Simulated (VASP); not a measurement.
# HfSeS in VASP: further runs

HfSeS is run at these levels: PBE+D3(BJ); tasks: single point.

Program: VASP 6.6.1. These are calculated values, not measurements. Logs are shortened: lines on timing, memory, paths and dates and some standing lists are left out, and cuts for length are marked.

## 1. The cell of the first run

The cell holds a slab with vacuum, 3 atoms: a = 3.577 Å, b = 3.577 Å, c = 32.000 Å, α = 90.00°, β = 90.00°, γ = 120.00°.

## 2. Single point, PBE+D3(BJ)

The input, INCAR:

```
ALGO     = Normal         # electronic algorithm
DIPOL    = 0.5 0.5 0.500
EDIFF    = 1E-6           # SCF threshold, eV
ENCUT    = 400            # plane-wave cutoff, eV
GGA      = PE             # functional
GGA_COMPAT= F            
IDIPOL   = 3            
ISIF     = 2              # what is computed and relaxed
ISMEAR   = 0              # smearing method
IVDW     = 12             # dispersion correction
LASPH    = T              # aspherical terms in the spheres
LCHARG   = F              # write CHGCAR
LDIPOL   = T            
LREAL    = F              # projectors in reciprocal space
LWAVE    = F              # write WAVECAR
NBANDS   = 18             # bands
NELM     = 120            # most SCF steps
NELMDL   = -8           
PREC     = Accurate       # precision mode
SIGMA    = 0.02           # smearing width, eV
```

The input, KPOINTS:

```
k-points
0
Gamma
  9 9 1
```

The input, POSCAR:

```
HfSeS
1.0
    3.5770000000      0.0000000000      0.0000000000
   -1.7885000000      3.0977728693      0.0000000000
    0.0000000000      0.0000000000     32.0000000000
Hf S Se
1 1 1
Direct
    0.0000000000      0.0000000000      0.5024143740
    0.3333333333      0.6666666667      0.5495582479
    0.3333333333      0.6666666667      0.4480269979
```

Potentials or basis: VASP PAW PBE potentials, release 64 (Hf_pv, S, Se).

Started as:

```
> cat potpaw_PBE.64/Hf_pv/POTCAR potpaw_PBE.64/S/POTCAR potpaw_PBE.64/Se/POTCAR > POTCAR
> mpirun -np 1 vasp_std > vasp.out
```

OUTCAR:

```text
EDIFF = 1E-6
   ENCUT = 400
   GGA = PE
   ISIF = 2
   ISMEAR = 0
   IVDW = 12
   LASPH = T
   LREAL = F
   NELM = 120
   NELMDL = -8
   PREC = Accurate
 IVDW          = 12

 ion  position               nearest neighbor table
   1  0.000  0.000  0.502-   2 2.56   2 2.56   2 2.56   3 2.70   3 2.70   3 2.70
   2  0.333  0.667  0.550-   1 2.56   1 2.56   1 2.56
   3  0.333  0.667  0.448-   1 2.70   1 2.70   1 2.70

  LATTYP: Found a hexagonal cell.
 ALAT       =     3.5770000000
 C/A-ratio  =     8.9460441711

  Lattice vectors:

 A1 = (   3.5770000000,   0.0000000000,   0.0000000000)
 A2 = (  -1.7885000000,   3.0977728693,   0.0000000000)
 A3 = (   0.0000000000,   0.0000000000,  32.0000000000)

Analysis of symmetry for initial positions (statically):
=====================================================================
 Subroutine PRICEL returns:
 Original cell was already a primitive cell.

 Routine SETGRP: Setting up the symmetry group for a
 hexagonal supercell.

 Subroutine GETGRP returns: Found  6 space group operations
 (whereof  6 operations were pure point group operations)
 out of a pool of 24 trial point group operations.

The static configuration has the point symmetry C_3v.

Analysis of symmetry for dynamics (positions and initial velocities):
=====================================================================
 Subroutine PRICEL returns:
 Original cell was already a primitive cell.

 Routine SETGRP: Setting up the symmetry group for a
 hexagonal supercell.

 Subroutine GETGRP returns: Found  6 space group operations
 (whereof  6 operations were pure point group operations)
 out of a pool of 24 trial point group operations.

The dynamic configuration has the point symmetry C_3v.

 Subroutine INISYM returns: Found  6 space group operations
 (whereof  6 operations are pure point group operations),
 and found     1 'primitive' translations

----------------------------------------------------------------------------------------

                                     Primitive cell

  volume of cell :     354.5835

  direct lattice vectors                    reciprocal lattice vectors
     3.577000000  0.000000000  0.000000000     0.279563880  0.161406282  0.000000000
    -1.788500000  3.097772869  0.000000000     0.000000000  0.322812563  0.000000000
     0.000000000  0.000000000 32.000000000     0.000000000  0.000000000  0.031250000

  length of vectors
     3.577000000  3.577000000 32.000000000     0.322812563  0.322812563  0.031250000

  position of ions in fractional coordinates (direct lattice)
     0.000000000  0.000000000  0.502414374
     0.333333333  0.666666667  0.549558248
     0.333333333  0.666666667  0.448026998

  ion indices of the primitive-cell ions
   primitive index   ion index
                 1           1
                 2           2
                 3           3

----------------------------------------------------------------------------------------

 KPOINTS: k-points

Automatic generation of k-mesh.
 Grid dimensions read from file:
 generate k-points for:    9    9    1

 Generating k-lattice:

  Cartesian coordinates                     Fractional coordinates (reciprocal lattice)
     0.031062653  0.017934031  0.000000000     0.111111111  0.000000000  0.000000000
     0.000000000  0.035868063  0.000000000     0.000000000  0.111111111  0.000000000
     0.000000000  0.000000000  0.031250000     0.000000000  0.000000000  1.000000000

  Length of vectors
     0.035868063  0.035868063  0.031250000

  Shift w.r.t. Gamma in fractional coordinates (k-lattice)
     0.000000000  0.000000000  0.000000000

 Subroutine IBZKPT returns following result:
 ===========================================

 Found     12 irreducible k-points:

 Following reciprocal coordinates:
            Coordinates               Weight
  0.000000  0.000000  0.000000      1.000000
  0.111111  0.000000  0.000000      6.000000
  0.222222 -0.000000  0.000000      6.000000
  0.333333  0.000000  0.000000      6.000000
  0.444444 -0.000000  0.000000      6.000000
  0.111111  0.111111  0.000000      6.000000
  0.222222  0.111111  0.000000     12.000000
  0.333333  0.111111  0.000000     12.000000
  0.444444  0.111111  0.000000      6.000000
  0.222222  0.222222  0.000000      6.000000
  0.333333  0.222222  0.000000     12.000000
  0.333333  0.333333  0.000000      2.000000
   k-points           NKPTS =     12   k-points in BZ     NKDIM =     12   number of bands    NBANDS=     18
   number of dos      NEDOS =    301   number of ions     NIONS =      3
   total plane-waves  NPLWV = 120960
   dimension x,y,z NGX =    24 NGY =   24 NGZ =  210
   dimension x,y,z NGXF=    48 NGYF=   48 NGZF=  420
   ions per type =               1   1   1
   NGX,Y,Z   is equivalent  to a cutoff of  11.15, 11.15, 10.91 a.u.
   NGXF,Y,Z  is equivalent  to a cutoff of  22.31, 22.31, 21.82 a.u.
 SYSTEM =  unknown system
   PREC   = accura    normal or accurate (medium, high low for compatibility)
   ISTART =      0    job   : 0-new  1-cont  2-samecut
   ICHARG =      2    charge: 1-file 2-atom 10-const
   ISPIN  =      1    spin polarized calculation?
   LNONCOLLINEAR =      F non collinear calculations
   LSORBIT =      F    spin-orbit coupling
   LASPH  =      T    aspherical Exc in radial PAW
   ENCUT  =  400.0 eV  29.40 Ry    5.42 a.u.   5.83  5.83 52.18*2*pi/ulx,y,z
   NELM   =    120;   NELMIN=  2; NELMDL= -8     # of ELM steps
   EDIFF  = 0.1E-05   stopping-criterion for ELM
   LREAL  =      F    real-space projection
   EDIFFG = 0.1E-04   stopping-criterion for IOM
   NSW    =      0    number of steps for IOM
   IBRION =     -1    ionic relax: 0-MD 1-quasi-New 2-CG
   NFREE  =      0    steps in history (QN), initial steepest desc. (CG)
   ISIF   =      2    stress and relaxation
   ISYM   =      2    0-nonsym 1-usesym 2-fastsym
   POTIM  = 0.5000    time-step for ionic-motion
   TEBEG  =    0.0;   TEEND  =   0.0 temperature during run
   PSTRESS=    0.0 pullay stress
   NELECT =      22.0000    total number of electrons
   NUPDOWN=      -1.0000    fix difference up-down
   EMIN   =  10.00;   EMAX   =-10.00  energy-range for DOS
   EFERMI =   0.00;   METHOD = LEGACY
   ISMEAR =     0;   SIGMA  =   0.02  broadening in eV -4-tet -1-fermi 0-gaus
   EFERMI_NEDOS =   21; number of points for ismear=-14 and -15
   IALGO  =     38    algorithm
   IMIX   =      4    mixing-type and parameters
     AMIX     =   0.40;   BMIX     =  1.00
     AMIX_MAG =   1.60;   BMIX_MAG =  1.00
  volume/ion in A,a.u.               =     118.19       797.62
  Fermi-wavevector in a.u.,A,eV,Ry     =   0.648101  1.224734  5.714927  0.420035
  Thomas-Fermi vector in A             =   1.716625
   LORBIT       =      0    0 simple, 1 ext, 2 COOP (PROOUT), +10 PAW based schemes
   GGA     = PE    functional components
   LHFCALC =     F    Hartree Fock is set to
   AEXX    =    0.0000 exact exchange contribution
   IVDW    =    12    specifies the selected vdW correction
   LEPSILON=     F    determine dielectric tensor
   LRPA    =     F    only Hartree local field effects (RPA)
 non-spin polarized calculation
 Gauss-broadening in eV      SIGMA  =   0.02
  energy-cutoff  :      400.00
  volume of cell :      354.58
 maximum number of plane-waves:      6468
 NGX is ok and might be reduce to    24
   NGX = 11   NGY = 11   NGZ =105

 dipolmoment           0.000000      0.000000      0.008670 electrons x Angstroem

 number of electron      22.0000005 magnetization

 dipolmoment           0.000000      0.000000     -0.003456 electrons x Angstroem

 Free energy of the ion-electron system (eV)
  ---------------------------------------------------
  ext. energy  EPLUGINS =         0.00000000
  ---------------------------------------------------
  free energy    TOTEN  =       -21.36399564 eV

  energy without entropy =      -21.36399564  energy(sigma->0) =      -21.36399564

 E-fermi :  -4.5324     XC(G=0):  -2.2472

 val. band max:       -4.6569083352   @ k =   0.0000   0.0000   0.0000
 cond. band min:      -3.7304303511   @ k =   0.4444  -0.0000   0.0000
 fundamental gap:      0.9264779841
 Fermi energy:        -4.5324192877

 k-point     1 :       0.0000    0.0000    0.0000
  band No.  band energies     occupation
      1     -34.9772      2.00000
      2     -34.9772      2.00000
      3     -34.9756      2.00000
      4     -17.4108      2.00000
      5     -16.1646      2.00000
      6      -8.8580      2.00000
[... 10 lines left out ...]
     17      -0.2636      0.00000
     18       1.5003      0.00000

 k-point     2 :       0.1111    0.0000    0.0000
  band No.  band energies     occupation
      1     -35.0026      2.00000
      2     -34.9830      2.00000
      3     -34.9705      2.00000
      4     -17.2818      2.00000
      5     -16.1231      2.00000
      6      -8.6876      2.00000
[... 10 lines left out ...]
     17       0.4732      0.00000
     18       1.7233      0.00000

 k-point     3 :       0.2222   -0.0000    0.0000
  band No.  band energies     occupation
      1     -35.0659      2.00000
      2     -34.9975      2.00000
      3     -34.9576      2.00000
      4     -16.9396      2.00000
      5     -16.0113      2.00000
      6      -8.2710      2.00000
[... 10 lines left out ...]
     17       1.6885      0.00000
     18       2.2841      0.00000

 k-point     4 :       0.3333    0.0000    0.0000
  band No.  band energies     occupation
      1     -35.1367      2.00000
      2     -35.0139      2.00000
      3     -34.9430      2.00000
      4     -16.5198      2.00000
      5     -15.8661      2.00000
      6      -8.5099      2.00000
[... 123 lines left out ...]
      4     -16.3312      2.00000
      5     -15.7874      2.00000
      6      -8.3764      2.00000
[... 10 lines left out ...]
     17       2.8631      0.00000
     18       3.3158      0.00000

 k-point    11 :       0.3333    0.2222    0.0000
  band No.  band energies     occupation
      1     -35.1577      2.00000
      2     -35.0750      2.00000
      3     -34.9293      2.00000
      4     -16.1139      2.00000
      5     -15.6819      2.00000
      6      -8.4991      2.00000
[... 10 lines left out ...]
     17       2.3953      0.00000
     18       3.7350      0.00000

 k-point    12 :       0.3333    0.3333    0.0000
  band No.  band energies     occupation
      1     -35.1390      2.00000
      2     -35.1090      2.00000
      3     -34.9268      2.00000
      4     -16.0428      2.00000
      5     -15.6376      2.00000
      6      -8.1733      2.00000
[... 10 lines left out ...]
     17       2.7451      0.00000
     18       2.8787      0.00000

------------------------ aborting loop because EDIFF is reached ----------------------------------------

 vacuum level on the upper side and lower side of the slab       (xc-potential included)        -0.035         0.020

 Edisp (eV)   -0.74564

 E8    (eV) :    -0.3517

  FORCE on cell =-STRESS in cart. coord.  units (eV):
  Direction    XX          YY          ZZ          XY          YZ          ZX
  --------------------------------------------------------------------------------------
  -------------------------------------------------------------------------------------
  Total      -0.18764    -0.18764    -0.16647     0.00000     0.00000    -0.00000
  in kB      -0.84786    -0.84786    -0.75219     0.00000     0.00000    -0.00000
  external pressure =       -0.82 kB  Pullay stress =        0.00 kB

 VOLUME and BASIS-vectors are now :
 -----------------------------------------------------------------------------
  energy-cutoff  :      400.00
  volume of cell :      354.58
      direct lattice vectors                 reciprocal lattice vectors
     3.577000000  0.000000000  0.000000000     0.279563880  0.161406282  0.000000000
    -1.788500000  3.097772869  0.000000000     0.000000000  0.322812563  0.000000000
     0.000000000  0.000000000 32.000000000     0.000000000  0.000000000  0.031250000

 POSITION                                       TOTAL-FORCE (eV/Angst)
 -----------------------------------------------------------------------------------
      0.00000      0.00000     16.07726        -0.000000     -0.000000      0.011975
     -0.00000      2.06518     17.58586         0.000000     -0.000000     -0.049532
     -0.00000      2.06518     14.33686         0.000000      0.000000      0.037557
 -----------------------------------------------------------------------------------
    total drift:                                0.000000     -0.000000      0.000692

  FREE ENERGIE OF THE ION-ELECTRON SYSTEM (eV)
  ---------------------------------------------------
  free  energy   TOTEN  =       -22.1096366702 eV

  energy  without entropy=      -22.1096366702  energy(sigma->0) =      -22.10963667

 vacuum level on the upper side and lower side of the slab         1.812         1.868
```

Run time: 90 s. Hardware: 1 thread of Intel Xeon (Emerald Rapids), shared host; peak memory 0.35 GiB.

Results:

| Quantity | Value |
| --- | --- |
| Free energy | -22.1096 eV |
| Largest force | 0.050 eV/Å |
| Band gap on the k mesh | 0.93 eV (least direct gap 1.27 eV) |
| Dispersion energy per atom | -0.249 eV |

Forces in eV/Å, atoms in the order of the input:
```
Hf   0.000  0.000  0.012
S    0.000  0.000 -0.050
Se   0.000  0.000  0.038
```

Caveat: spin-orbit coupling is left out, which moves the levels of the heavy elements.

## 3. Single point, PBE+D3(BJ)

This run uses another cell than the first one.

The input, INCAR:

```
SYSTEM = HfSeS
PREC = Accurate ; ENCUT = 400
EDIFF = 1E-6 ; ISMEAR = 0
SIGMA = 0.02 ; LREAL = .FALSE.
LASPH = .TRUE. ; NELM = 120
ALGO = Normal ; ISIF = 2
LWAVE = .FALSE. ; LCHARG = .FALSE.
LDIPOL = .TRUE. ; IDIPOL = 3
DIPOL = 0.5 0.5 0.500 ; GGA = PE
IVDW = 12 ; NBANDS = 18
GGA_COMPAT = .FALSE. ; NELMDL = -8
```

The input, KPOINTS:

```
regular mesh
0
G
  9 9 1
  0 0 0
```

The input, POSCAR:

```
HfSeS
1.0
    3.7200000000      0.0000000000      0.0000000000
   -1.8600000000      3.2216145021      0.0000000000
    0.0000000000      0.0000000000     32.0000000000
Hf S Se
1 1 1
Direct
    0.0000000000      0.0000000000      0.5024143740
    0.3333333333      0.6666666667      0.5495582479
    0.3333333333      0.6666666667      0.4480269979
```

Potentials or basis: VASP PAW PBE potentials, release 64 (Hf_pv, S, Se).

Started as:

```
> cat potpaw_PBE.64/Hf_pv/POTCAR potpaw_PBE.64/S/POTCAR potpaw_PBE.64/Se/POTCAR > POTCAR
> mpirun -np 1 vasp_std > vasp.out
```

Wall time 98 s (1 thread of Intel Xeon 8481C, shared host); peak memory 0.35 GiB.

The run converged. Its results:

```yaml
Free_energy: -21.9592 eV
Largest_force: 0.527 eV/Å
Band_gap_on_the_k_mesh: 1.02 eV (least direct gap 1.25 eV)
Dispersion_energy_per_atom: -0.228 eV
```

Forces in eV/Å, atoms in the order of the input:
```
Hf   0.000  0.000  0.066
S    0.000  0.000 -0.527
Se   0.000  0.000  0.461
```

Levels at points of the mesh, in eV from the valence-band top:
```tsv
k point	band 7	band 8	band 9	band 10	band 11	band 12	band 13	band 14	band 15	band 16
(0.00, 0.00, 0.00)	-1.64	-1.64	-0.25	-0.17	-0.17	2.56	3.83	3.83	3.91	3.98
```

Caveat: spin-orbit coupling is left out, which moves the levels of the heavy elements.

## 4. Single point, PBE+D3(BJ)

This run uses another cell than the first one.

The input, INCAR:

```
PREC     = Accurate       # precision mode
ENCUT    = 400            # plane-wave cutoff, eV
EDIFF    = 1E-6           # SCF threshold, eV
ISMEAR   = 0              # smearing method
SIGMA    = 0.02           # smearing width, eV
LREAL    = False          # projectors in reciprocal space
LASPH    = True           # aspherical terms in the spheres
NELM     = 120            # most SCF steps
ALGO     = Normal         # electronic algorithm
ISIF     = 2              # what is computed and relaxed
LWAVE    = False          # write WAVECAR
LCHARG   = False          # write CHGCAR
LDIPOL   = True         
IDIPOL   = 3            
DIPOL    = 0.5 0.5 0.500
GGA      = PE             # functional
IVDW     = 12             # dispersion correction
NBANDS   = 18             # bands
GGA_COMPAT= False        
NELMDL   = -8
```

The input, KPOINTS:

```
Automatic mesh
0
Gamma
  9 9 1
```

The input, POSCAR:

```
HfSeS
1.0
    3.3620000000      0.0000000000      0.0000000000
   -1.6810000000      2.9115774075      0.0000000000
    0.0000000000      0.0000000000     32.0000000000
Hf S Se
1 1 1
Direct
    0.0000000000      0.0000000000      0.5026975149
    0.3333333333      0.6666666667      0.5535269979
    0.3333333333      0.6666666667      0.4440582479
```

Started as:

```
> cat potpaw_PBE.64/Hf_pv/POTCAR potpaw_PBE.64/S/POTCAR potpaw_PBE.64/Se/POTCAR > POTCAR
> mpirun -np 1 vasp_std > vasp.out
```

Run time: 2.1 min. Hardware: 1 thread of Intel Xeon (Emerald Rapids), shared host; peak memory 0.36 GiB.

The run converged. Its results:

- Free energy: -21.7260 eV
- Largest force: 0.947 eV/Å
- Band gap on the k mesh: zero (bands 11 and 12 overlap by 0.09 eV)
- Dispersion energy per atom: -0.276 eV

Forces on the atoms (eV/Å):
```
Hf   0.000  0.000 -0.007
S    0.000  0.000 -0.940
Se   0.000  0.000  0.947
```

Levels at points of the mesh, in eV from the Fermi level:
```csv
k point,band 7,band 8,band 9,band 10,band 11,band 12,band 13,band 14,band 15,band 16
"(0.00, 0.00, 0.00)",-1.92,-1.57,-1.57,0.09,0.09,1.07,3.57,3.57,4.03,4.03
```

Caveat: spin-orbit coupling is left out, which moves the levels of the heavy elements.

## 5. Summary

```csv
cell,gap on the mesh (eV),largest force (eV/Å)
"a = 3.577, b = 3.577, c = 32.000 Å, angles 90.0, 90.0, 120.0°, 3 atoms, atomic positions A",0.93,0.05
"a = 3.720, b = 3.720, c = 32.000 Å, angles 90.0, 90.0, 120.0°, 3 atoms, atomic positions A",1.02,0.53
"a = 3.362, b = 3.362, c = 32.000 Å, angles 90.0, 90.0, 120.0°, 3 atoms, atomic positions B",none,0.95
```

Alike in all rows: task single point; level PBE+D3(BJ); potentials or basis VASP PAW PBE potentials, release 64 (Hf_pv, S, Se); no spin polarisation; k mesh 9 × 9 × 1; cutoff (eV) 400; smearing gaussian 0.02 eV.

Caveats: spin-orbit coupling is left out, which moves the levels of the heavy elements.

Absolute energies hang on the potentials; compare differences alone.

The gap in the log of VASP goes by the Fermi energy; the results here count the filled bands.